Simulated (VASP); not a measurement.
# Mo (Im-3m) in VASP: single point with LDA

Aim: the single point of Mo with LDA.

All numbers are computed with VASP 6.6.1; they aren't measurements. Logs are shortened: lines on timing, memory, paths and dates and some standing lists are left out, and cuts for length are marked.

## 1. The cell of the first run

Symmetry: Im-3m, No. 229, cubic system. Conventional cell: a = 3.111 Å, b = 3.111 Å, c = 3.111 Å, α = 90.00°, β = 90.00°, γ = 90.00°. Within 3.6 Å of Mo (site symmetry m-3m) lie 14 Mo at 2.69 to 3.11 Å.

## 2. Single point, LDA

Input file INCAR:

```
SYSTEM = Mo
PREC     = Accurate       ! precision mode
ENCUT    = 500            ! plane-wave cutoff, eV
EDIFF    = 1E-6           ! SCF threshold, eV
ISMEAR   = 0              ! smearing method
SIGMA    = 0.1            ! smearing width, eV
LREAL    = .FALSE.        ! projectors in reciprocal space
LASPH    = .TRUE.         ! aspherical terms in the spheres
NELM     = 120            ! most SCF steps
ALGO     = Normal         ! electronic algorithm
ISIF     = 2              ! what is computed and relaxed
LWAVE    = .FALSE.        ! write WAVECAR
LCHARG   = .TRUE.         ! write CHGCAR
LELF     = .TRUE.         ! ELF
LVHAR    = .TRUE.       
NBANDS   = 13             ! bands
GGA_COMPAT= .FALSE.
```

Input file KPOINTS:

```
regular mesh
0
G
  18 18 18
  0 0 0
```

Input file POSCAR:

```
Mo
1.0
   -1.5556470506      1.5556470506      1.5556470506
    1.5556470506     -1.5556470506      1.5556470506
    1.5556470506      1.5556470506     -1.5556470506
Mo
1
Direct
    0.0000000000      0.0000000000      0.0000000000
```

Potentials or basis: VASP PAW LDA potentials, release 64 (Mo_sv).

Launch:

```console
$ cat potpaw_LDA.64/Mo_sv/POTCAR > POTCAR
$ mpirun -np 1 vasp_std > vasp.out
```

OUTCAR:

```text
SYSTEM = Mo
   PREC = Accurate
   ENCUT = 500
   EDIFF = 1E-6
   ISMEAR = 0
   LREAL = .FALSE.
   LASPH = .TRUE.
   NELM = 120
   ISIF = 2

 ion  position               nearest neighbor table
   1  0.000  0.000  0.000-

  LATTYP: Found a body centered cubic cell.
 ALAT       =     3.1112941012

  Lattice vectors:

 A1 = (  -1.5556470506,   1.5556470506,   1.5556470506)
 A2 = (   1.5556470506,  -1.5556470506,   1.5556470506)
 A3 = (   1.5556470506,   1.5556470506,  -1.5556470506)

Analysis of symmetry for initial positions (statically):
=====================================================================
 Subroutine PRICEL returns:
 Original cell was already a primitive cell.

 Routine SETGRP: Setting up the symmetry group for a
 body centered cubic supercell.

 Subroutine GETGRP returns: Found 48 space group operations
 (whereof 48 operations were pure point group operations)
 out of a pool of 48 trial point group operations.

The static configuration has the point symmetry O_h .

Analysis of symmetry for dynamics (positions and initial velocities):
=====================================================================
 Subroutine PRICEL returns:
 Original cell was already a primitive cell.

 Routine SETGRP: Setting up the symmetry group for a
 body centered cubic supercell.

 Subroutine GETGRP returns: Found 48 space group operations
 (whereof 48 operations were pure point group operations)
 out of a pool of 48 trial point group operations.

The dynamic configuration has the point symmetry O_h .

 Subroutine INISYM returns: Found 48 space group operations
 (whereof 48 operations are pure point group operations),
 and found     1 'primitive' translations

----------------------------------------------------------------------------------------

                                     Primitive cell

  volume of cell :      15.0589

  direct lattice vectors                    reciprocal lattice vectors
    -1.555647051  1.555647051  1.555647051     0.000000000  0.321409667  0.321409667
     1.555647051 -1.555647051  1.555647051     0.321409667  0.000000000  0.321409667
     1.555647051  1.555647051 -1.555647051     0.321409667  0.321409667  0.000000000

  length of vectors
     2.694459730  2.694459730  2.694459730     0.454541910  0.454541910  0.454541910

  position of ions in fractional coordinates (direct lattice)
     0.000000000  0.000000000  0.000000000

  ion indices of the primitive-cell ions
   primitive index   ion index
                 1           1

----------------------------------------------------------------------------------------

 KPOINTS: regular mesh

Automatic generation of k-mesh.
 Grid dimensions read from file:
 generate k-points for:   18   18   18

 Generating k-lattice:

  Cartesian coordinates                     Fractional coordinates (reciprocal lattice)
     0.000000000  0.017856093  0.017856093     0.055555556  0.000000000  0.000000000
     0.017856093  0.000000000  0.017856093     0.000000000  0.055555556  0.000000000
     0.017856093  0.017856093  0.000000000     0.000000000  0.000000000  0.055555556

  Length of vectors
     0.025252328  0.025252328  0.025252328

  Shift w.r.t. Gamma in fractional coordinates (k-lattice)
     0.000000000  0.000000000  0.000000000

 Subroutine IBZKPT returns following result:
 ===========================================

 Found    195 irreducible k-points:

 Following reciprocal coordinates:
            Coordinates               Weight
  0.000000  0.000000  0.000000      1.000000
  0.055556  0.000000  0.000000     12.000000
  0.111111  0.000000  0.000000     12.000000
  0.166667  0.000000  0.000000     12.000000
  0.222222  0.000000  0.000000     12.000000
  0.277778  0.000000  0.000000     12.000000
[... 16 lines left out ...]
  0.333333  0.111111  0.000000     48.000000
  0.388889  0.111111 -0.000000     48.000000
 [... further k-points ...]
   k-points           NKPTS =    195   k-points in BZ     NKDIM =    195   number of bands    NBANDS=     13
   number of dos      NEDOS =    301   number of ions     NIONS =      1
   total plane-waves  NPLWV =   8000
   dimension x,y,z NGX =    20 NGY =   20 NGZ =   20
   dimension x,y,z NGXF=    40 NGYF=   40 NGZF=   40
   ions per type =               1
   NGX,Y,Z   is equivalent  to a cutoff of  12.34, 12.34, 12.34 a.u.
   NGXF,Y,Z  is equivalent  to a cutoff of  24.68, 24.68, 24.68 a.u.
 SYSTEM =  Mo
   PREC   = accura    normal or accurate (medium, high low for compatibility)
   ISTART =      0    job   : 0-new  1-cont  2-samecut
   ICHARG =      2    charge: 1-file 2-atom 10-const
   ISPIN  =      1    spin polarized calculation?
   LNONCOLLINEAR =      F non collinear calculations
   LSORBIT =      F    spin-orbit coupling
   LASPH  =      T    aspherical Exc in radial PAW
   ENCUT  =  500.0 eV  36.75 Ry    6.06 a.u.   4.91  4.91  4.91*2*pi/ulx,y,z
   NELM   =    120;   NELMIN=  2; NELMDL= -5     # of ELM steps
   EDIFF  = 0.1E-05   stopping-criterion for ELM
   LREAL  =      F    real-space projection
   EDIFFG = 0.1E-04   stopping-criterion for IOM
   NSW    =      0    number of steps for IOM
   IBRION =     -1    ionic relax: 0-MD 1-quasi-New 2-CG
   NFREE  =      0    steps in history (QN), initial steepest desc. (CG)
   ISIF   =      2    stress and relaxation
   ISYM   =      2    0-nonsym 1-usesym 2-fastsym
   POTIM  = 0.5000    time-step for ionic-motion
   TEBEG  =    0.0;   TEEND  =   0.0 temperature during run
   PSTRESS=    0.0 pullay stress
   NELECT =      14.0000    total number of electrons
   NUPDOWN=      -1.0000    fix difference up-down
   EMIN   =  10.00;   EMAX   =-10.00  energy-range for DOS
   EFERMI =   0.00;   METHOD = LEGACY
   ISMEAR =     0;   SIGMA  =   0.10  broadening in eV -4-tet -1-fermi 0-gaus
   EFERMI_NEDOS =   21; number of points for ismear=-14 and -15
   IALGO  =     38    algorithm
   IMIX   =      4    mixing-type and parameters
     AMIX     =   0.40;   BMIX     =  1.00
     AMIX_MAG =   1.60;   BMIX_MAG =  1.00
  volume/ion in A,a.u.               =      15.06       101.62
  Fermi-wavevector in a.u.,A,eV,Ry     =   1.597790  3.019386 34.734773  2.552934
  Thomas-Fermi vector in A             =   2.695341
   LORBIT       =      0    0 simple, 1 ext, 2 COOP (PROOUT), +10 PAW based schemes
   GGA     = CA    functional components
   LHFCALC =     F    Hartree Fock is set to
   AEXX    =    0.0000 exact exchange contribution
   IVDW    =     0    specifies the selected vdW correction
   LEPSILON=     F    determine dielectric tensor
   LRPA    =     F    only Hartree local field effects (RPA)
 non-spin polarized calculation
 Gauss-broadening in eV      SIGMA  =   0.10
  energy-cutoff  :      500.00
  volume of cell :       15.06
 maximum number of plane-waves:       394
   NGX =  9   NGY =  9   NGZ =  9

 number of electron      13.9999996 magnetization

 Free energy of the ion-electron system (eV)
  ---------------------------------------------------
  ext. energy  EPLUGINS =         0.00000000
  ---------------------------------------------------
  free energy    TOTEN  =       -12.13020164 eV

  energy without entropy =      -12.12808609  energy(sigma->0) =      -12.12914387

 E-fermi :  13.1125     XC(G=0): -13.8134

 val. band max:       13.0988236867   @ k =  -0.3889   0.4444   0.2778
 cond. band min:      13.1586703473   @ k =  -0.3333   0.3889   0.2778
 fundamental gap:      0.0598466605
 Fermi energy:        13.1124714057

 k-point     1 :       0.0000    0.0000    0.0000
  band No.  band energies     occupation
      1     -47.8677      2.00000
      2     -21.2151      2.00000
      3     -21.2151      2.00000
      4     -21.2151      2.00000
      5       5.7351      2.00000
      6      11.6297      2.00000
      7      11.6297      2.00000
      8      11.6297      2.00000
      9      14.7727      0.00000
     10      14.7727      0.00000
     11      27.9572      0.00000
     12      27.9572      0.00000
     13      27.9572      0.00000

 k-point     2 :       0.0556    0.0000    0.0000
  band No.  band energies     occupation
      1     -47.8584      2.00000
      2     -21.2671      2.00000
      3     -21.2310      2.00000
      4     -21.2155      2.00000
      5       5.8788      2.00000
      6      11.5473      2.00000
      7      11.6168      2.00000
      8      11.7654      2.00000
      9      14.6477      0.00000
     10      14.7743      0.00000
     11      28.0693      0.00000
     12      28.1994      0.00000
     13      28.2588      0.00000

 k-point     3 :       0.1111    0.0000    0.0000
  band No.  band energies     occupation
      1     -47.8316      2.00000
      2     -21.4153      2.00000
      3     -21.2765      2.00000
      4     -21.2168      2.00000
      5       6.2873      2.00000
      6      11.3186      2.00000
      7      11.5598      2.00000
      8      12.1666      2.00000
      9      14.3750      0.00000
     10      14.7849      0.00000
     11      28.3422      0.00000
     12      28.9048      0.00000
     13      29.0174      0.00000
[... 305 lines left out ...]
 k-point    23 :       0.3333    0.1111    0.0000
  band No.  band energies     occupation
      1     -47.5787      2.00000
      2     -22.6037      2.00000
      3     -21.7143      2.00000
      4     -21.2972      2.00000
      5       8.1102      2.00000
      6       9.7885      2.00000
      7      12.5133      2.00000
      8      14.5745      0.00000
      9      15.6343      0.00000
     10      17.8662      0.00000
     11      26.0933      0.00000
     12      26.8927      0.00000
     13      31.4790      0.00000

 k-point    24 :       0.3889    0.1111   -0.0000
  band No.  band energies     occupation
      1     -47.5523      2.00000
      2     -22.7143      2.00000
      3     -21.7669      2.00000
      4     -21.2996      2.00000
      5       7.9530      2.00000
      6       9.6561      2.00000
      7      13.1679      0.43337
      8      14.7005      0.00000
      9      15.9180      0.00000
     10      18.7937      0.00000
     11      25.2744      0.00000
     12      26.0669      0.00000
     13      30.5239      0.00000

 [... further k-points ...]
[... 5 lines left out ...]
  --------------------------------------------------------------------------------------
  -------------------------------------------------------------------------------------
  Total        0.1170332      0.1170332      0.1170332     -0.0000000     -0.0000000      0.0000000
  in kB       12.4516408     12.4516408     12.4516408     -0.0000000     -0.0000000      0.0000000
  external PRESSURE =      12.4516408 kB  Pullay stress =       0.0000000 kB

 VOLUME and BASIS-vectors are now :
 -----------------------------------------------------------------------------
  energy-cutoff  :      500.00
  volume of cell :       15.06
      direct lattice vectors                 reciprocal lattice vectors
    -1.555647051  1.555647051  1.555647051     0.000000000  0.321409667  0.321409667
     1.555647051 -1.555647051  1.555647051     0.321409667  0.000000000  0.321409667
     1.555647051  1.555647051 -1.555647051     0.321409667  0.321409667  0.000000000

 POSITION                                       TOTAL-FORCE (eV/Angst)
 -----------------------------------------------------------------------------------
      0.00000      0.00000      0.00000         0.000000     -0.000000      0.000000
 -----------------------------------------------------------------------------------
    total drift:                                0.000000     -0.000000      0.000000

  FREE ENERGIE OF THE ION-ELECTRON SYSTEM (eV)
  ---------------------------------------------------
  free  energy   TOTEN  =       -12.1302016397 eV

  energy  without entropy=      -12.1280860921  energy(sigma->0) =      -12.12914387
```

It took 24 s on 1 thread of Intel Xeon 8481C, shared host; peak memory 0.14 GiB.

What came out:

| Property | Result |
| --- | --- |
| Free energy | -12.1302 eV |
| Pressure | 1.2 GPa |
| Band gap on the k mesh | zero (bands 7 and 8 overlap by 5.68 eV) |

The gap in the log of VASP goes by the Fermi energy; the results here count the filled bands.